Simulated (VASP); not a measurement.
Wanted: the native input for a VASP 6.6.1 run.

* Task: relaxation of cell and atoms
* Functional: PBE
* Potentials or basis: VASP PAW PBE potentials, release 64 (Cr_sv, Sb_d_GW, C)
* Cutoff: 700 eV
* k mesh: 4 × 4 × 4
* Occupations: gaussian, width 0.1 eV
* Spin: no spin polarisation
* Dipole correction: no
* Further INCAR settings: ALGO = Normal; EDIFF = 1e-07; IBRION = 2; EDIFFG = -0.04; NSW = 90; ISIF = 3

The structure of CrSbC3 lies in POSCAR:

```
CrSbC3
1.0
    3.7535285551      0.0000000000      0.0000000000
    0.0000000000      3.7535285551      0.0000000000
    0.0000000000      0.0000000000      3.8005652538
Cr Sb C
1 1 3
Direct
    0.5000000000      0.5000000000      0.5150000000
    0.0000000000      0.0000000000      0.0000000000
    0.5000000000      0.5000000000      0.9750000000
    0.0000000000      0.5000000000      0.4850000000
    0.5000000000      0.0000000000      0.4850000000
```

One way to write it, as run:

INCAR

```
PREC = Accurate
ENCUT = 700
EDIFF = 1E-7
ISMEAR = 0
SIGMA = 0.1
LREAL = False
LASPH = True
NELM = 120
ALGO = Normal
ISIF = 3
LWAVE = False
LCHARG = False
GGA = PE
IBRION = 2
NSW = 90
EDIFFG = -0.04
GGA_COMPAT = False
NELMIN = 4
```

KPOINTS

```
Automatic mesh
0
Gamma
  4 4 4
```

Potentials or basis: VASP PAW PBE potentials, release 64 (Cr_sv, Sb_d_GW, C).

Run with:

```bash
$ cat potpaw_PBE.64/Cr_sv/POTCAR potpaw_PBE.64/Sb_d_GW/POTCAR potpaw_PBE.64/C/POTCAR > POTCAR
$ mpirun -np 1 vasp_std > vasp.out
```

It gave:

```
Relaxed volume                        : 11.95 Å³/atom
Relaxed cell                          : a = 3.888 Å, b = 3.888 Å, c = 3.953 Å, α = 90.00°, β = 90.00°, γ = 90.00°
Space group after relaxing (to 0.1 Å) : P4mm (No. 99)
Energy gained by relaxing             : 103.9 meV/atom
Ionic steps                           : 9
Pressure after relaxing               : -0.1 GPa
Largest force after relaxing          : 0.023 eV/Å
Band gap on the k mesh                : zero (an odd number of electrons rules out a gap without spin polarisation)
```

Caveat: the k points lie up to 0.40 Å⁻¹ apart in the final cell, too coarse for converged energies and pressures of a metal; spin-orbit coupling is left out, which moves the levels of the heavy elements; an odd number of electrons without spin polarisation forces a metal; a magnetic or distorted state may lie lower; the run has no spin polarisation.

It took 5.1 min on 1 thread of Intel(R) Xeon(R) Platinum 8488C (Sapphire Rapids) (shared host), peak memory 0.23 GiB.
